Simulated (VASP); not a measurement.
# SrO (Fm-3m) in VASP: a series of runs

Runs on SrO. Level: PBEsol. Tasks: elastic constants.

All numbers are computed with VASP 6.6.1; they aren't measurements. Logs are shortened: lines on timing, memory, paths and dates and some standing lists are left out, and cuts for length are marked.

### Step 1. The cell of the first run

Symmetry: Fm-3m, No. 225, cubic system. The conventional cell has a = 4.919 Å, b = 4.919 Å, c = 4.919 Å, α = 90.00°, β = 90.00°, γ = 90.00°. Within 3.2 Å of Sr (site symmetry m-3m) lie 6 O at 2.46 Å. Within 3.2 Å of O (site symmetry m-3m) lie 6 Sr at 2.46 Å.

### Step 2. Elastic constants, PBEsol

File INCAR:

```
ALGO = Normal ; EDIFF = 1E-8
ENCUT = 600 ; GGA = PS
IBRION = 6 ; ISIF = 3
ISMEAR = 0 ; LASPH = T
LCHARG = F ; LREAL = F
LWAVE = F ; NBANDS = 15
NELM = 60 ; NFREE = 2
NSW = 1 ; POTIM = 0.015
PREC = Accurate ; SIGMA = 0.01
```

File KPOINTS:

```
k-points
0
Gamma
  8 8 8
```

File POSCAR:

```
SrO
1.0
    0.0000000000      2.4596435320      2.4596435320
    2.4596435320      0.0000000000      2.4596435320
    2.4596435320      2.4596435320      0.0000000000
Sr O
1 1
Direct
    0.5000000000      0.5000000000      0.5000000000
    0.0000000000      0.0000000000      0.0000000000
```

Potentials or basis: VASP PAW PBE potentials, release 64 (Sr_sv, O).

Run with:

```console
cat potpaw_PBE.64/Sr_sv/POTCAR potpaw_PBE.64/O/POTCAR > POTCAR
mpirun -np 1 vasp_std > vasp.out
```

OUTCAR:

```text
EDIFF = 1E-8
   ENCUT = 600
   GGA = PS
   IBRION = 6
   ISIF = 3
   ISMEAR = 0
   LASPH = T
   LREAL = F
   NELM = 60
   NFREE = 2
   NSW = 1
   POTIM = 0.015
   PREC = Accurate

 ion  position               nearest neighbor table
   1  0.500  0.500  0.500-   2 2.46   2 2.46   2 2.46   2 2.46   2 2.46   2 2.46
   2  0.000  0.000  0.000-   1 2.46   1 2.46   1 2.46   1 2.46   1 2.46   1 2.46

  LATTYP: Found a face centered cubic cell.
 ALAT       =     4.9192870640

  Lattice vectors:

 A1 = (   0.0000000000,   2.4596435320,   2.4596435320)
 A2 = (   2.4596435320,   0.0000000000,   2.4596435320)
 A3 = (   2.4596435320,   2.4596435320,   0.0000000000)

Analysis of symmetry for initial positions (statically):
=====================================================================
 Subroutine PRICEL returns:
 Original cell was already a primitive cell.

 Routine SETGRP: Setting up the symmetry group for a
 face centered cubic supercell.

 Subroutine GETGRP returns: Found 48 space group operations
 (whereof 48 operations were pure point group operations)
 out of a pool of 48 trial point group operations.

The static configuration has the point symmetry O_h .

Analysis of symmetry for dynamics (positions and initial velocities):
=====================================================================
 Subroutine PRICEL returns:
 Original cell was already a primitive cell.

 Routine SETGRP: Setting up the symmetry group for a
 face centered cubic supercell.

 Subroutine GETGRP returns: Found 48 space group operations
 (whereof 48 operations were pure point group operations)
 out of a pool of 48 trial point group operations.

The dynamic configuration has the point symmetry O_h .

 Subroutine INISYM returns: Found 48 space group operations
 (whereof 48 operations are pure point group operations),
 and found     1 'primitive' translations

[... 763 lines left out ...]
      6       0.3839      2.00000
      7       1.1772      2.00000
      8       1.3214      2.00000
      9       8.9347      0.00000
     10       9.3280      0.00000
     11      12.5096      0.00000
     12      12.6143      0.00000
     13      15.0676      0.00000
     14      16.4705      0.00000
     15      17.0982      0.00000

 [... further k-points ...]

------------------------ aborting loop because EDIFF is reached ----------------------------------------

  FORCE on cell =-STRESS in cart. coord.  units (eV):
  Direction    XX          YY          ZZ          XY          YZ          ZX
  --------------------------------------------------------------------------------------
  -------------------------------------------------------------------------------------
  Total        2.9819782      2.9730669      2.9730669      0.0000000     -0.0000000      0.0000000
  in kB      160.5345566    160.0548194    160.0548194      0.0000000     -0.0000000      0.0000000
  external PRESSURE =     160.2147318 kB  Pullay stress =       0.0000000 kB
[... 17 lines left out ...]
  FREE ENERGIE OF THE ION-ELECTRON SYSTEM (eV)
  ---------------------------------------------------
  free  energy   TOTEN  =       -12.4564404829 eV

  energy  without entropy=      -12.4564404829  energy(sigma->0) =      -12.45644048

 INTERNAL STRAIN TENSORS FROM STRAINED CELLS
 ============================================

 INTERNAL STRAIN TENSOR FOR ION    1 for displacements in x,y,z  (eV/Angst):
          X           Y           Z          XY          YZ          ZX
  --------------------------------------------------------------------------------
  x     0.00000    -0.00000     0.00000    -0.00000     0.00000    -0.00000
  y     0.00000     0.00000    -0.00000    -0.00000    -0.00000    -0.00000
  z    -0.00000     0.00000    -0.00000     0.00000     0.00000     0.00000

 INTERNAL STRAIN TENSORS FROM DISPLACED ATOMS
 ============================================

 INTERNAL STRAIN TENSOR FOR ION    1 for displacements in x,y,z  (eV/Angst):
          X           Y           Z          XY          YZ          ZX
  --------------------------------------------------------------------------------
  x     0.00000     0.00000     0.00000     0.00000     0.00000     0.00000
  y     0.00000     0.00000     0.00000     0.00000     0.00000     0.00000
  z     0.00000     0.00000     0.00000     0.00000     0.00000     0.00000

 INTERNAL STRAIN TENSOR FOR ION    2 for displacements in x,y,z  (eV/Angst):
          X           Y           Z          XY          YZ          ZX
  --------------------------------------------------------------------------------
  x     0.00000     0.00000     0.00000     0.00000     0.00000     0.00000
  y     0.00000     0.00000     0.00000     0.00000     0.00000     0.00000
  z     0.00000     0.00000     0.00000     0.00000     0.00000     0.00000

 Eigenvectors and eigenvalues of the dynamical matrix
 ----------------------------------------------------

   1 f  =    8.481805 THz    53.292753 2PiTHz  282.922563 cm-1    35.077911 meV
             X         Y         Z           dx          dy          dz
      2.459644  2.459644  2.459644     0.000000    0.000000   -0.392397
      0.000000  0.000000  0.000000     0.000000    0.000000    0.919796
[... 21 lines left out ...]
   6 f/i=    0.005105 THz     0.032077 2PiTHz    0.170292 cm-1     0.021113 meV
             X         Y         Z           dx          dy          dz
      2.459644  2.459644  2.459644    -0.055095   -0.720507    0.569086
      0.000000  0.000000  0.000000    -0.023504   -0.307378    0.242780

--------------------------------------------------------------------------------------------------------

 ELASTIC MODULI CONTR FROM IONIC RELAXATION (kBar)
 Direction    XX          YY          ZZ          XY          YZ          ZX
 --------------------------------------------------------------------------------
 XX           0.0000      0.0000      0.0000      0.0000      0.0000      0.0000
 YY           0.0000      0.0000      0.0000      0.0000      0.0000      0.0000
 ZZ           0.0000      0.0000      0.0000      0.0000      0.0000      0.0000
 XY           0.0000      0.0000      0.0000      0.0000      0.0000      0.0000
 YZ           0.0000      0.0000      0.0000      0.0000      0.0000      0.0000
 ZX           0.0000      0.0000      0.0000      0.0000      0.0000      0.0000
 --------------------------------------------------------------------------------

 TOTAL ELASTIC MODULI (kBar)
 Direction    XX          YY          ZZ          XY          YZ          ZX
 --------------------------------------------------------------------------------
 XX        3237.9247    572.3678    572.3678      0.0000     -0.0000      0.0000
 YY         572.3678   3237.9247    572.3678      0.0000      0.0000     -0.0000
 ZZ         572.3678    572.3678   3237.9247     -0.0000     -0.0000      0.0000
 XY           0.0000      0.0000     -0.0000    496.7258      0.0000     -0.0000
 YZ          -0.0000      0.0000     -0.0000      0.0000    496.7258     -0.0000
 ZX           0.0000     -0.0000      0.0000     -0.0000     -0.0000    496.7258
 --------------------------------------------------------------------------------
```

It took 16 min on 1 thread of Intel Xeon 8259CL, shared host; peak memory 0.28 GiB.

What came out:

| Property | Result |
| --- | --- |
| Elastic constants C11, C12, C44 | 340, 73, 50 GPa |
| Voigt bulk modulus | 162 GPa |
| Highest phonon frequency at Γ, LO-TO splitting left out | 283 cm⁻¹ |

Phonon frequencies in cm⁻¹ (negative: imaginary):
| q point | frequencies |
| --- | --- |
| (0.000, 0.000, 0.000) | 0 0 0 283 283 283 |

Elastic tensor in Voigt notation (GPa, in the Cartesian axes of the cell as first typed):
```
340  73  73   0   0   0
 73 340  73   0   0   0
 73  73 340   0   0   0
  0   0   0  50   0   0
  0   0   0   0  50   0
  0   0   0   0   0  50
```

Clamped-ion elastic tensor (GPa):
```
340  73  73   0   0   0
 73 340  73   0   0   0
 73  73 340   0   0   0
  0   0   0  50   0   0
  0   0   0   0  50   0
  0   0   0   0   0  50
```

On the elastic constants: the cell is under a pressure of 16.0 GPa, the mean of the first three numbers on the first "in kB" line of OUTCAR. That line isn't among those quoted here. By convention, VASP's IBRION = 6 tables give the curvature of the energy in logarithmic strain, while the moduli and stability follow from the slopes of stress against strain. In a stressed cell the two differ by the pressure in the nine constants of the upper-left block (C11, C12, …, C33). So 16.0 GPa was added to those nine, and the others, such as C44, are unchanged. That makes C11 340 GPa in place of 324, and the Voigt bulk modulus 162 GPa in place of 146. The table in the OUTCAR excerpt is as VASP printed it.

Caveat: the cell is under stress, which shifts elastic constants; the PAW data sets were made with another functional, which shifts forces and pressure a little.

### Step 3. Elastic constants, PBEsol

This run uses another cell than the first one, of 15.39 Å³/atom.

File INCAR:

```
SYSTEM = SrO
ALGO     = Normal         ! electronic algorithm
EDIFF    = 1E-8           ! SCF threshold, eV
ENCUT    = 600            ! plane-wave cutoff, eV
GGA      = PS             ! functional
IBRION   = 6              ! ionic algorithm
ISIF     = 3              ! what is computed and relaxed
ISMEAR   = 0              ! smearing method
LASPH    = .True.         ! aspherical terms in the spheres
LCHARG   = .False.        ! write CHGCAR
LREAL    = .False.        ! projectors in reciprocal space
LWAVE    = .False.        ! write WAVECAR
NELM     = 80             ! most SCF steps
NFREE    = 2            
NSW      = 1              ! ionic steps
POTIM    = 0.015          ! step
PREC     = Accurate       ! precision mode
SIGMA    = 0.01           ! smearing width, eV
```

File KPOINTS:

```
k-points
0
Gamma
  8 8 8
  0 0 0
```

File POSCAR:

```
SrO
1.0
    0.0000000000      2.4876519488      2.4876519488
    2.4876519488      0.0000000000      2.4876519488
    2.4876519488      2.4876519488      0.0000000000
Sr O
1 1
Direct
    0.5000000000      0.5000000000      0.5000000000
    0.0000000000      0.0000000000      0.0000000000
```

Potentials or basis: VASP PAW PBE potentials, release 64 (Sr_sv, O).

Run with:

```console
cat potpaw_PBE.64/Sr_sv/POTCAR potpaw_PBE.64/O/POTCAR > POTCAR
mpirun -np 1 vasp_std > vasp.out
```

Run time: 12 min. Hardware: 1 thread of Intel Xeon 8259CL, shared host; peak memory 0.27 GiB.

It converged, with:

```yaml
Elastic_constants_C11_C12_C44: 292, 65, 52 GPa
Voigt_bulk_modulus: 141 GPa
Highest_phonon_frequency_at_Γ_LO-TO_splitting_left_out: 263 cm⁻¹
```

Phonon frequencies in cm⁻¹ (negative: imaginary):
```csv
q point,frequencies
"(0.000, 0.000, 0.000)",0 0 0 263 263 263
```

Elastic tensor in Voigt notation (GPa, in the Cartesian axes of the cell as first typed):
```
292  65  65   0   0   0
 65 292  65   0   0   0
 65  65 292   0   0   0
  0   0   0  52   0   0
  0   0   0   0  52   0
  0   0   0   0   0  52
```

Clamped-ion elastic tensor (GPa):
```
292  65  65   0   0   0
 65 292  65   0   0   0
 65  65 292   0   0   0
  0   0   0  52   0   0
  0   0   0   0  52   0
  0   0   0   0   0  52
```

On the elastic constants: here the cell is under a pressure of 10.9 GPa, so 10.9 GPa was added to the nine constants of the upper-left block (C11, C12, …, C33). That makes C11 292 GPa in place of 281, and the Voigt bulk modulus 141 GPa in place of 130.

Caveat: the cell is under stress, which shifts elastic constants; the PAW data sets were made with another functional, which shifts forces and pressure a little.
